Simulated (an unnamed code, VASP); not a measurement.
**CaF2: VASP beside the unnamed code**

```
Ca F
1.0
     3.74957   -0.03750    0.00000
    -0.03750    3.74957    0.00000
     0.00000    0.00000    3.02289
Ca F
1 2
Direct
  0.00000 0.00000 0.50000
  0.00000 0.50000 0.00000
  0.50000 0.00000 0.00000
```

Change from the starting cell: strain -0.0200 x Voigt [0, 0, 0, 0, 0, 1], atoms carried along.

Alike in both runs: task single point; functional PBE; k mesh 6 × 6 × 8; occupations gaussian, width 0.05 eV; no spin polarisation.

|  | VASP | unnamed code |
| --- | --- | --- |
| version | VASP 6.6.1 | unnamed code |
| potentials or method | VASP PAW PBE potentials, release 64 (Ca_sv, F) | scalar-relativistic, plane waves, PAW |
| plane-wave cutoff (eV) | 600 | 420 |
| valence electrons in the cell | 24 | 24 |

|  | VASP | unnamed code | unnamed code less VASP |
| --- | --- | --- | --- |
| gap on the k mesh at the Fermi level (eV) | 5.14 | 5.15 | +0.009 |
| least direct gap on the mesh (eV) | 5.66 | 5.67 | +0.009 |
| pressure (GPa) | -0.1 | -0.2 | -0.11 |
| traceless stress, the component that is largest in VASP (GPa) | 1.02 | 1.02 | +0.006 |
